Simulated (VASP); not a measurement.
# VH (Fm-3m) in VASP: further runs

The runs below take VH through single point, with LDA.

Everything below comes from runs of VASP 6.6.1. Logs are shortened: lines on timing, memory, paths and dates and some standing lists are left out, and cuts for length are marked.

## 1. The cell of the first run

It takes space group Fm-3m (No. 225, cubic). The conventional cell has a = 3.928 Å, b = 3.928 Å, c = 3.928 Å, α = 90.00°, β = 90.00°, γ = 90.00°. V (site symmetry m-3m) has 6 H at 1.96 Å within 2.6 Å. H (site symmetry m-3m) has 6 V at 1.96 Å within 2.6 Å.

## 2. Single point, LDA, collinear spin, ferromagnetic start

File INCAR:

```
SYSTEM = VH
ALGO     = Normal         ! electronic algorithm
EDIFF    = 1E-6           ! SCF threshold, eV
ENCUT    = 500            ! plane-wave cutoff, eV
GGA      = CA             ! functional
GGA_COMPAT= .FALSE.      
ISIF     = 2              ! what is computed and relaxed
ISMEAR   = 0              ! smearing method
ISPIN    = 2              ! spin polarisation
LASPH    = .TRUE.         ! aspherical terms in the spheres
LCHARG   = .TRUE.         ! write CHGCAR
LELF     = .TRUE.         ! ELF
LMAXMIX  = 4              ! l up to which the mixer works
LORBIT   = 11             ! projections on sites
LREAL    = .FALSE.        ! projectors in reciprocal space
LVHAR    = .TRUE.       
LWAVE    = .FALSE.        ! write WAVECAR
MAGMOM   = 1.5 1.5 0 0    ! initial moments
NBANDS   = 26             ! bands
NELM     = 200            ! most SCF steps
PREC     = Accurate       ! precision mode
SIGMA    = 0.1            ! smearing width, eV
```

File KPOINTS:

```
k-points
0
G
  10 10 5
  0 0 0
```

File POSCAR:

```
VH
1.0
    0.0000000000      1.9637540000      1.9637540000
    1.9637540000      0.0000000000      1.9637540000
    3.9275070000      3.9275070000      0.0000000000
V H
2 2
Direct
    0.0000000000      0.0000000000      0.0000000000
    0.0000000000      0.0000000000      0.5000000000
    0.5000000000      0.5000000000      0.2500000000
    0.5000000000      0.5000000000      0.7500000000
```

Potentials or basis: VASP PAW LDA potentials, release 64 (V_sv, H).

Launch:

```console
$ cat potpaw_LDA.64/V_sv/POTCAR potpaw_LDA.64/H/POTCAR > POTCAR
$ mpirun -np 1 vasp_std > vasp.out
```

OUTCAR:

```text
SYSTEM = VH
   EDIFF = 1E-6
   ENCUT = 500
   GGA = CA
   ISIF = 2
   ISMEAR = 0
   ISPIN = 2
   LASPH = .TRUE.
   LORBIT = 11
   LREAL = .FALSE.
   NELM = 200
   PREC = Accurate

 ion  position               nearest neighbor table
   1  0.000  0.000  0.000-   2 2.78   2 2.78   2 2.78   2 2.78   2 2.78   2 2.78
   2  0.000  0.000  0.500-   1 2.78   1 2.78   1 2.78   1 2.78   1 2.78   1 2.78
   3  0.500  0.500  0.250-
   4  0.500  0.500  0.750-

  LATTYP: Found a trigonal (rhomboedric) cell.
 ALAT       =     4.8101940556
 COS(alpha) =     0.8333332485

  Lattice vectors:

 A1 = (   1.9637530000,   3.9275070000,  -1.9637540000)
 A2 = (   3.9275070000,   1.9637530000,  -1.9637540000)
 A3 = (   1.9637530000,   1.9637530000,  -3.9275080000)

Analysis of symmetry for initial positions (statically):
=====================================================================
 Subroutine PRICEL returns following result:

  LATTYP: Found a face centered cubic cell.
 ALAT       =     3.9275080000
[... 12 lines left out ...]
 Subroutine GETGRP returns: Found 12 space group operations
 (whereof 12 operations were pure point group operations)
 out of a pool of 12 trial point group operations.

The static configuration has the point symmetry D_3d.

Analysis of symmetry for dynamics (positions and initial velocities):
=====================================================================
 Subroutine PRICEL returns following result:

  LATTYP: Found a face centered cubic cell.
 ALAT       =     3.9275080000
[... 12 lines left out ...]
 Subroutine GETGRP returns: Found 12 space group operations
 (whereof 12 operations were pure point group operations)
 out of a pool of 12 trial point group operations.

The dynamic configuration has the point symmetry D_3d.

Analysis of structural, dynamic, and magnetic symmetry:
=====================================================================
 Subroutine PRICEL returns following result:

  LATTYP: Found a face centered cubic cell.
 ALAT       =     3.9275080000
[... 12 lines left out ...]
 Subroutine GETGRP returns: Found 12 space group operations
 (whereof 12 operations were pure point group operations)
 out of a pool of 12 trial point group operations.

The overall configuration has the point symmetry D_3d.

 Subroutine INISYM returns: Found 12 space group operations
 (whereof 12 operations are pure point group operations),
 and found     2 'primitive' translations

----------------------------------------------------------------------------------------

                                     Primitive cell

  volume of cell :      15.1458
[... 137 lines left out ...]
   LEPSILON=     F    determine dielectric tensor
   LRPA    =     F    only Hartree local field effects (RPA)
 spin polarized calculation
 Gauss-broadening in eV      SIGMA  =   0.10
  energy-cutoff  :      500.00
  volume of cell :       30.29
 maximum number of plane-waves:       781
   NGX = 11   NGY = 11   NGZ = 21

 number of electron      27.9999993 magnetization      -0.0229656

 number of electron      27.9999993 magnetization       0.0003508

 Free energy of the ion-electron system (eV)
  ---------------------------------------------------
  ext. energy  EPLUGINS =         0.00000000
  ---------------------------------------------------
  free energy    TOTEN  =       -27.82590377 eV

  energy without entropy =      -27.81386884  energy(sigma->0) =      -27.81988631

 E-fermi :   9.6728     XC(G=0): -13.2716

 val. band max:        9.6070704498   @ k =   0.4000   0.1000   0.0000
 cond. band min:       9.7122651374   @ k =   0.1000   0.0000   0.0000
 fundamental gap:      0.1051946876
 Fermi energy:         9.6728465079

 spin component 1

 k-point     1 :       0.0000    0.0000    0.0000
  band No.  band energies     occupation
      1     -53.6933      1.00000
      2     -53.5635      1.00000
      3     -28.2866      1.00000
      4     -27.6750      1.00000
      5     -27.6749      1.00000
      6     -27.5905      1.00000
[... 685 lines left out ...]
     25      22.7341      0.00000
     26      25.1671      0.00000

 [... further k-points ...]

 spin component 2

 k-point     1 :       0.0000    0.0000    0.0000
  band No.  band energies     occupation
      1     -53.6933      1.00000
      2     -53.5635      1.00000
      3     -28.2867      1.00000
      4     -27.6750      1.00000
      5     -27.6750      1.00000
      6     -27.5905      1.00000
[... 685 lines left out ...]
     25      22.7341      0.00000
     26      25.1672      0.00000

 [... further k-points ...]

------------------------ aborting loop because EDIFF is reached ----------------------------------------

  FORCE on cell =-STRESS in cart. coord.  units (eV):
  Direction    XX          YY          ZZ          XY          YZ          ZX
  --------------------------------------------------------------------------------------
  -------------------------------------------------------------------------------------
  Total       -1.6969862     -1.6969862     -1.6969867      0.0000137     -0.0000135     -0.0000135
  in kB      -89.7568845    -89.7568845    -89.7569073      0.0007230     -0.0007116     -0.0007116
  external PRESSURE =     -89.7568921 kB  Pullay stress =       0.0000000 kB

 VOLUME and BASIS-vectors are now :
 -----------------------------------------------------------------------------
  energy-cutoff  :      500.00
  volume of cell :       30.29
      direct lattice vectors                 reciprocal lattice vectors
     0.000000000  1.963754000  1.963754000    -0.254614376  0.254614376  0.254614376
     1.963754000  0.000000000  1.963754000     0.254614376 -0.254614376  0.254614376
     3.927507000  3.927507000  0.000000000     0.127307221  0.127307221 -0.127307221

 POSITION                                       TOTAL-FORCE (eV/Angst)
 -----------------------------------------------------------------------------------
      0.00000      0.00000      0.00000        -0.000000      0.000000     -0.000000
      1.96375      1.96375      0.00000         0.000000     -0.000000     -0.000000
      1.96375      1.96375      1.96375        -0.000000      0.000000      0.000000
      3.92751      3.92751      1.96375        -0.000000     -0.000000      0.000000
 -----------------------------------------------------------------------------------
    total drift:                                0.000000      0.000000      0.000000

  FREE ENERGIE OF THE ION-ELECTRON SYSTEM (eV)
  ---------------------------------------------------
  free  energy   TOTEN  =       -27.8259037677 eV

  energy  without entropy=      -27.8138688450  energy(sigma->0) =      -27.81988631

 total charge

# of ion       s       p       d       tot
------------------------------------------
    1        2.276   6.241   3.157  11.674
    2        2.276   6.241   3.157  11.674
    3        0.530   0.031   0.000   0.561
    4        0.530   0.031   0.000   0.561
--------------------------------------------------
tot          5.610  12.545   6.314  24.470

 magnetization (x)

# of ion       s       p       d       tot
------------------------------------------
    1       -0.000  -0.000   0.000   0.000
    2       -0.000  -0.000   0.000   0.000
    3        0.000   0.000   0.000   0.000
    4        0.000   0.000   0.000   0.000
--------------------------------------------------
tot          0.000  -0.000   0.000   0.000
```

OSZICAR:

```text
N       E                     dE             d eps       ncg     rms          rms(c)
DAV:   1     0.300937591386E+03    0.30094E+03   -0.14445E+04  6040   0.118E+03
DAV:   2    -0.214723550713E+02   -0.32241E+03   -0.31042E+03  6086   0.399E+02
DAV:   3    -0.311505483205E+02   -0.96782E+01   -0.95602E+01  6456   0.792E+01
DAV:   4    -0.312150752455E+02   -0.64527E-01   -0.64506E-01  6696   0.704E+00
DAV:   5    -0.312157885818E+02   -0.71334E-03   -0.71333E-03  6450   0.699E-01    0.321E+01
DAV:   6    -0.278343052096E+02    0.33815E+01   -0.87112E+00  6226   0.337E+01    0.474E+00
DAV:   7    -0.278502186529E+02   -0.15913E-01   -0.51432E-01  6208   0.565E+00    0.398E+00
DAV:   8    -0.278367418119E+02    0.13477E-01   -0.70723E-03  6504   0.797E-01    0.204E+00
DAV:   9    -0.278256364970E+02    0.11105E-01   -0.83068E-03  6302   0.897E-01    0.484E-01
DAV:  10    -0.278258468684E+02   -0.21037E-03   -0.94730E-04  6680   0.276E-01    0.185E-01
DAV:  11    -0.278259038347E+02   -0.56966E-04   -0.14313E-04  6336   0.947E-02    0.558E-02
DAV:  12    -0.278259033270E+02    0.50766E-06   -0.12110E-05  5994   0.276E-02    0.141E-02
DAV:  13    -0.278259037677E+02   -0.44071E-06   -0.84050E-07  4290   0.872E-03
   1 F= -.27825904E+02 E0= -.27819886E+02  d E =-.120349E-01  mag=    -0.0004
```

stdout:

```text
POSCAR found type information on POSCAR V H
 POSCAR found :  2 types and       4 ions
 scaLAPACK will be used
 LDA part: xc-table for (Slater(with rela. corr.)+CA(PZ))
 , standard interpolation
 -----------------------------------------------------------------------------
|                                                                             |
|           W    W    AA    RRRRR   N    N  II  N    N   GGGG   !!!           |
|           W    W   A  A   R    R  NN   N  II  NN   N  G    G  !!!           |
|           W    W  A    A  R    R  N N  N  II  N N  N  G       !!!           |
|           W WW W  AAAAAA  RRRRR   N  N N  II  N  N N  G  GGG   !            |
|           WW  WW  A    A  R   R   N   NN  II  N   NN  G    G                |
|           W    W  A    A  R    R  N    N  II  N    N   GGGG   !!!           |
|                                                                             |
|     Your reciprocal lattice and k-lattice belong to different lattice       |
|     classes:                                                                |
|                                                                             |
|        The reciprocal lattice is rhombohedral (trigonal),                   |
|        whereas your k-lattice is body-centered cubic.                       |
|                                                                             |
|     Results are often still useful ...                                      |
|                                                                             |
 -----------------------------------------------------------------------------

 POSCAR, INCAR and KPOINTS ok, starting setup
 FFT: planning ... GRIDC
 FFT: planning ... GRID_SOFT
 FFT: planning ... GRID
 WAVECAR not read
 entering main loop
```

Wall time 70 s (1 thread of Intel Xeon (Emerald Rapids), shared host); peak memory 0.18 GiB.

What came out:

| Property | Result |
| --- | --- |
| Free energy | -27.8259 eV |
| Pressure | -9.0 GPa |
| Band gap on the k mesh | zero (filled and empty bands overlap) |
| Net moment | 0.00 μB per cell |
| Valence electrons inside the program's atomic spheres | V 11.67; H 0.56 |

Caveat: the cell stands under tension; the moments typed at the start vanished in this run.

## 3. Single point, LDA, collinear spin, antiferromagnetic start

File INCAR:

```
SYSTEM = VH
PREC = Accurate ; ENCUT = 500
EDIFF = 1E-6 ; ISMEAR = 0
SIGMA = 0.1 ; LREAL = .False.
LASPH = .True. ; NELM = 200
ALGO = Normal ; ISIF = 2
LWAVE = .False. ; LCHARG = .True.
ISPIN = 2 ; MAGMOM = 1.5 -1.5 0 0
LORBIT = 11 ; LMAXMIX = 4
GGA = CA ; LELF = .True.
LVHAR = .True. ; NBANDS = 26
GGA_COMPAT = .False.
```

File KPOINTS:

```
regular mesh
0
Gamma
  10 10 5
  0 0 0
```

POSCAR is that of step 2.

Potentials or basis: VASP PAW LDA potentials, release 64 (V_sv, H).

Launch:

```console
$ cat potpaw_LDA.64/V_sv/POTCAR potpaw_LDA.64/H/POTCAR > POTCAR
$ mpirun -np 1 vasp_std > vasp.out
```

Run time: 63 s. Hardware: 1 thread of Intel Xeon (Emerald Rapids), shared host; peak memory 0.18 GiB.

Results (log left out):

- Free energy: -27.8259 eV
- Pressure: -9.0 GPa
- Band gap on the k mesh: zero (filled and empty bands overlap)
- Net moment: 0.00 μB per cell
- Valence electrons inside the program's atomic spheres: V 11.67; H 0.56

Levels at points of the mesh, in eV from the Fermi level:
Spin up:
| k point | band 10 | band 11 | band 12 | band 13 | band 14 | band 15 | band 16 | band 17 | band 18 | band 19 |
| --- | --- | --- | --- | --- | --- | --- | --- | --- | --- | --- |
| (0.00, 0.00, 0.00) | -5.25 | -3.80 | -0.50 | -0.50 | -0.07 | -0.07 | -0.07 | 1.38 | 1.38 | 2.59 |
| (0.50, 0.00, 0.00) | -5.25 | -3.80 | -2.66 | -0.50 | -0.50 | 1.82 | 2.46 | 2.59 | 2.59 | 2.97 |
Spin down:
| k point | band 10 | band 11 | band 12 | band 13 | band 14 | band 15 | band 16 | band 17 | band 18 | band 19 |
| --- | --- | --- | --- | --- | --- | --- | --- | --- | --- | --- |
| (0.00, 0.00, 0.00) | -5.25 | -3.80 | -0.50 | -0.50 | -0.07 | -0.07 | -0.07 | 1.38 | 1.38 | 2.59 |
| (0.50, 0.00, 0.00) | -5.25 | -3.80 | -2.66 | -0.50 | -0.50 | 1.82 | 2.46 | 2.59 | 2.59 | 2.97 |

Caveat: the cell stands under tension; the moments typed at the start vanished in this run.

The gap in the log of VASP goes by the Fermi energy; the results here count the filled bands.